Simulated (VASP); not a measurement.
# Ti2C (R-3m) in VASP: single point with r2SCAN

Aim: the single point of Ti2C with r2SCAN.

Program: VASP 6.6.1. These are calculated values, not measurements. Logs are shortened: lines on timing, memory, paths and dates and some standing lists are left out, and cuts for length are marked.

## 1. The cell of the first run

It takes space group R-3m (No. 166, trigonal). Conventional cell: a = 3.078 Å, b = 3.078 Å, c = 14.463 Å, α = 90.00°, β = 90.00°, γ = 120.00°. Ti (site symmetry 3m) has 3 C at 2.11 Å and 3 Ti at 2.88 Å within 2.9 Å. Within 2.8 Å of C (site symmetry -3m) lie 6 Ti at 2.11 Å.

## 2. Single point, r2SCAN

Input file POSCAR:

```
Ti2C
1.0
    1.5389798837      0.8885304501      4.8208564604
   -1.5389798837      0.8885304501      4.8208564604
    0.0000000000     -1.7770609002      4.8208564604
Ti C
2 1
Direct
    0.2452135239      0.2452135239      0.2452135239
    0.7547864761      0.7547864761      0.7547864761
    0.5000000000      0.5000000000      0.5000000000
```

Input file INCAR.step1:

```
PREC     = Accurate       # precision mode
ENCUT    = 520            # plane-wave cutoff, eV
ISMEAR   = 0              # smearing method
SIGMA    = 0.15           # smearing width, eV
LREAL    = False          # projectors in reciprocal space
LASPH    = True           # aspherical terms in the spheres
NELM     = 80             # most SCF steps
NBANDS   = 21             # bands
GGA      = PE             # functional
ALGO     = Normal         # electronic algorithm
EDIFF    = 1E-4           # SCF threshold, eV
LWAVE    = True           # write WAVECAR
LCHARG   = False          # write CHGCAR
```

Input file INCAR.step2:

```
PREC     = Accurate       # precision mode
ENCUT    = 520            # plane-wave cutoff, eV
EDIFF    = 1E-7           # SCF threshold, eV
ISMEAR   = 0              # smearing method
SIGMA    = 0.15           # smearing width, eV
LREAL    = False          # projectors in reciprocal space
LASPH    = True           # aspherical terms in the spheres
NELM     = 80             # most SCF steps
ALGO     = Normal         # electronic algorithm
ISIF     = 2              # what is computed and relaxed
LWAVE    = False          # write WAVECAR
LCHARG   = False          # write CHGCAR
METAGGA  = R2SCAN         # meta-GGA
LMIXTAU  = True         
NBANDS   = 21             # bands
ISTART   = 1
```

Input file KPOINTS:

```
Automatic mesh
0
Gamma
  18 18 18
```

Potentials or basis: VASP PAW PBE potentials, release 64 (Ti_sv, C).

Launch:

```sh
$ cat potpaw_PBE.64/Ti_sv/POTCAR potpaw_PBE.64/C/POTCAR > POTCAR
$ cp INCAR.step1 INCAR
$ mpirun -np 1 vasp_std > vasp.out
$ cp INCAR.step2 INCAR
$ mpirun -np 1 vasp_std > vasp.out
```

OUTCAR:

```text
PREC = Accurate
   ENCUT = 520
   EDIFF = 1E-7
   ISMEAR = 0
   LREAL = False
   LASPH = True
   NELM = 80
   ISIF = 2
   METAGGA = R2SCAN
   ISTART = 1

 ion  position               nearest neighbor table
   1  0.245  0.245  0.245-   3 2.11   3 2.11   3 2.11   2 2.88   2 2.88   2 2.88
   2  0.755  0.755  0.755-   3 2.11   3 2.11   3 2.11   1 2.88   1 2.88   1 2.88
   3  0.500  0.500  0.500-   1 2.11   2 2.11   1 2.11   1 2.11   2 2.11   2 2.11

  LATTYP: Found a trigonal (rhomboedric) cell.
 ALAT       =     5.1379570312
 COS(alpha) =     0.8205617827

  Lattice vectors:

 A1 = (   1.5389798837,   0.8885304501,   4.8208564604)
 A2 = (  -1.5389798837,   0.8885304501,   4.8208564604)
 A3 = (   0.0000000000,  -1.7770609002,   4.8208564604)

Analysis of symmetry for initial positions (statically):
=====================================================================
 Subroutine PRICEL returns:
 Original cell was already a primitive cell.

 Routine SETGRP: Setting up the symmetry group for a
 trigonal (rhombohedral) supercell.

 Subroutine GETGRP returns: Found 12 space group operations
 (whereof 12 operations were pure point group operations)
 out of a pool of 12 trial point group operations.

The static configuration has the point symmetry D_3d.

Analysis of symmetry for dynamics (positions and initial velocities):
=====================================================================
 Subroutine PRICEL returns:
 Original cell was already a primitive cell.

 Routine SETGRP: Setting up the symmetry group for a
 trigonal (rhombohedral) supercell.

 Subroutine GETGRP returns: Found 12 space group operations
 (whereof 12 operations were pure point group operations)
 out of a pool of 12 trial point group operations.

The dynamic configuration has the point symmetry D_3d.

 Subroutine INISYM returns: Found 12 space group operations
 (whereof 12 operations are pure point group operations),
 and found     1 'primitive' translations

----------------------------------------------------------------------------------------

                                     Primitive cell

  volume of cell :      39.5531

  direct lattice vectors                    reciprocal lattice vectors
     1.538979884  0.888530450  4.820856460     0.324890536  0.187575639  0.069144007
    -1.538979884  0.888530450  4.820856460    -0.324890536  0.187575639  0.069144007
     0.000000000 -1.777060900  4.820856460     0.000000000 -0.375151277  0.069144007

  length of vectors
     5.137957031  5.137957031  5.137957031     0.381470018  0.381470018  0.381470018

  position of ions in fractional coordinates (direct lattice)
     0.245213524  0.245213524  0.245213524
     0.754786476  0.754786476  0.754786476
     0.500000000  0.500000000  0.500000000

  ion indices of the primitive-cell ions
   primitive index   ion index
                 1           1
                 2           2
                 3           3

----------------------------------------------------------------------------------------

 KPOINTS: Automatic mesh

Automatic generation of k-mesh.
 Grid dimensions read from file:
 generate k-points for:   18   18   18

 Generating k-lattice:

  Cartesian coordinates                     Fractional coordinates (reciprocal lattice)
     0.018049474  0.010420869  0.003841334     0.055555556  0.000000000  0.000000000
    -0.018049474  0.010420869  0.003841334     0.000000000  0.055555556  0.000000000
     0.000000000 -0.020841738  0.003841334     0.000000000  0.000000000  0.055555556

  Length of vectors
     0.021192779  0.021192779  0.021192779

  Shift w.r.t. Gamma in fractional coordinates (k-lattice)
     0.000000000  0.000000000  0.000000000

 Subroutine IBZKPT returns following result:
 ===========================================

 Found    580 irreducible k-points:

 Following reciprocal coordinates:
            Coordinates               Weight
  0.000000  0.000000  0.000000      1.000000
  0.055556 -0.000000  0.000000      6.000000
  0.111111 -0.000000  0.000000      6.000000
  0.166667 -0.000000  0.000000      6.000000
  0.222222  0.000000  0.000000      6.000000
  0.277778 -0.000000  0.000000      6.000000
[... 16 lines left out ...]
 -0.277778  0.055556 -0.000000     12.000000
 -0.222222  0.055556 -0.000000     12.000000
 [... further k-points ...]
   k-points           NKPTS =    580   k-points in BZ     NKDIM =    580   number of bands    NBANDS=     21
   number of dos      NEDOS =    301   number of ions     NIONS =      3
   total plane-waves  NPLWV =  64000
   dimension x,y,z NGX =    40 NGY =   40 NGZ =   40
   dimension x,y,z NGXF=    80 NGYF=   80 NGZF=   80
   ions per type =               2   1
   NGX,Y,Z   is equivalent  to a cutoff of  12.94, 12.94, 12.94 a.u.
   NGXF,Y,Z  is equivalent  to a cutoff of  25.89, 25.89, 25.89 a.u.
 SYSTEM =  unknown system
   PREC   = accura    normal or accurate (medium, high low for compatibility)
   ISTART =      1    job   : 0-new  1-cont  2-samecut
   ICHARG =      0    charge: 1-file 2-atom 10-const
   ISPIN  =      1    spin polarized calculation?
   LNONCOLLINEAR =      F non collinear calculations
   LSORBIT =      F    spin-orbit coupling
   LASPH  =      T    aspherical Exc in radial PAW
   ENCUT  =  520.0 eV  38.22 Ry    6.18 a.u.   9.55  9.55  9.55*2*pi/ulx,y,z
   NELM   =     80;   NELMIN=  2; NELMDL=  0     # of ELM steps
   EDIFF  = 0.1E-06   stopping-criterion for ELM
   LREAL  =      F    real-space projection
   EDIFFG = 0.1E-05   stopping-criterion for IOM
   NSW    =      0    number of steps for IOM
   IBRION =     -1    ionic relax: 0-MD 1-quasi-New 2-CG
   NFREE  =      0    steps in history (QN), initial steepest desc. (CG)
   ISIF   =      2    stress and relaxation
   ISYM   =      2    0-nonsym 1-usesym 2-fastsym
   POTIM  = 0.5000    time-step for ionic-motion
   TEBEG  =    0.0;   TEEND  =   0.0 temperature during run
   PSTRESS=    0.0 pullay stress
   NELECT =      28.0000    total number of electrons
   NUPDOWN=      -1.0000    fix difference up-down
   EMIN   =  10.00;   EMAX   =-10.00  energy-range for DOS
   EFERMI =   0.00;   METHOD = LEGACY
   ISMEAR =     0;   SIGMA  =   0.15  broadening in eV -4-tet -1-fermi 0-gaus
   EFERMI_NEDOS =   21; number of points for ismear=-14 and -15
   IALGO  =     38    algorithm
   IMIX   =      4    mixing-type and parameters
     AMIX     =   0.40;   BMIX     =  1.00
     AMIX_MAG =   1.60;   BMIX_MAG =  1.00
  volume/ion in A,a.u.               =      13.18        88.97
  Fermi-wavevector in a.u.,A,eV,Ry     =   1.459040  2.757186 28.964061  2.128798
  Thomas-Fermi vector in A             =   2.575654
   LORBIT       =      0    0 simple, 1 ext, 2 COOP (PROOUT), +10 PAW based schemes
   METAGGA = R2SCAN    functional components
   LHFCALC =     F    Hartree Fock is set to
   AEXX    =    0.0000 exact exchange contribution
   IVDW    =     0    specifies the selected vdW correction
   LEPSILON=     F    determine dielectric tensor
   LRPA    =     F    only Hartree local field effects (RPA)
 non-spin polarized calculation
 Gauss-broadening in eV      SIGMA  =   0.15
  energy-cutoff  :      520.00
  volume of cell :       39.55
 maximum number of plane-waves:      1082
 NGX is ok and might be reduce to    40

 number of electron      28.0000003 magnetization

 Free energy of the ion-electron system (eV)
  ---------------------------------------------------
  ext. energy  EPLUGINS =         0.00000000
  ---------------------------------------------------
  free energy    TOTEN  =       -38.06123676 eV

  energy without entropy =      -38.03940864  energy(sigma->0) =      -38.05032270

 E-fermi :   8.5045     XC(G=0): -12.7244

 val. band max:        8.5034284653   @ k =  -0.4444   0.4444   0.3333
 cond. band min:       8.5125555270   @ k =  -0.3333   0.3333   0.2222
 fundamental gap:      0.0091270617
 Fermi energy:         8.5044968841

 k-point     1 :       0.0000    0.0000    0.0000
  band No.  band energies     occupation
      1     -50.6791      2.00000
      2     -50.5739      2.00000
      3     -26.2159      2.00000
      4     -25.6834      2.00000
      5     -25.6834      2.00000
      6     -25.6305      2.00000
[... 13 lines left out ...]
     20      11.6464      0.00000
     21      12.7664      0.00000

 k-point     2 :       0.0556   -0.0000    0.0000
  band No.  band energies     occupation
      1     -50.6769      2.00000
      2     -50.5733      2.00000
      3     -26.2103      2.00000
      4     -25.6949      2.00000
      5     -25.6860      2.00000
      6     -25.6322      2.00000
[... 13 lines left out ...]
     20      11.6605      0.00000
     21      12.8299      0.00000

 k-point     3 :       0.1111   -0.0000    0.0000
  band No.  band energies     occupation
      1     -50.6707      2.00000
      2     -50.5717      2.00000
      3     -26.1940      2.00000
      4     -25.7268      2.00000
      5     -25.6935      2.00000
      6     -25.6492      2.00000
[... 13 lines left out ...]
     20      11.7163      0.00000
     21      12.9827      0.00000
[... 457 lines left out ...]
 k-point    23 :      -0.2778    0.0556   -0.0000
  band No.  band energies     occupation
      1     -50.6265      2.00000
      2     -50.5637      2.00000
      3     -26.0840      2.00000
      4     -25.9209      2.00000
      5     -25.8377      2.00000
      6     -25.7467      2.00000
[... 13 lines left out ...]
     20      12.0831      0.00000
     21      13.7467      0.00000

 k-point    24 :      -0.2222    0.0556   -0.0000
  band No.  band energies     occupation
      1     -50.6408      2.00000
      2     -50.5650      2.00000
      3     -26.1191      2.00000
      4     -25.8621      2.00000
      5     -25.7907      2.00000
      6     -25.7280      2.00000
[... 13 lines left out ...]
     20      12.0558      0.00000
     21      13.5787      0.00000

 [... further k-points ...]

------------------------ aborting loop because EDIFF is reached ----------------------------------------

  FORCE on cell =-STRESS in cart. coord.  units (eV):
  Direction    XX          YY          ZZ          XY          YZ          ZX
  --------------------------------------------------------------------------------------
  -------------------------------------------------------------------------------------
  Total        0.2012064      0.2012064      0.1885966      0.0000000      0.0000000      0.0000000
  in kB        8.1502619      8.1502619      7.6394808      0.0000000      0.0000000      0.0000000
  external PRESSURE =       7.9800016 kB  Pullay stress =       0.0000000 kB

 VOLUME and BASIS-vectors are now :
 -----------------------------------------------------------------------------
  energy-cutoff  :      520.00
  volume of cell :       39.55
      direct lattice vectors                 reciprocal lattice vectors
     1.538979884  0.888530450  4.820856460     0.324890536  0.187575639  0.069144007
    -1.538979884  0.888530450  4.820856460    -0.324890536  0.187575639  0.069144007
     0.000000000 -1.777060900  4.820856460     0.000000000 -0.375151277  0.069144007

 POSITION                                       TOTAL-FORCE (eV/Angst)
 -----------------------------------------------------------------------------------
      0.00000      0.00000      3.54642         0.000000      0.000000      0.087119
      0.00000      0.00000     10.91615         0.000000     -0.000000     -0.087119
      0.00000      0.00000      7.23128         0.000000      0.000000      0.000000
 -----------------------------------------------------------------------------------
    total drift:                                0.000000      0.000000     -0.000000

  FREE ENERGIE OF THE ION-ELECTRON SYSTEM (eV)
  ---------------------------------------------------
  free  energy   TOTEN  =       -38.0612367625 eV

  energy  without entropy=      -38.0394086388  energy(sigma->0) =      -38.05032270
```

It took 60 min on 1 thread of AMD EPYC 7R13, shared host; peak memory 0.59 GiB.

What came out:

* Free energy: -38.0612 eV
* Pressure: 0.8 GPa
* Largest force: 0.087 eV/Å
* Band gap on the k mesh: zero (bands 14 and 15 overlap by 1.09 eV)

Forces in eV/Å, atoms in the order of the input:
```
Ti   0.000  0.000  0.087
Ti   0.000  0.000 -0.087
C    0.000  0.000  0.000
```

Caveat: the PAW data sets were made with another functional, which shifts forces and pressure a little.
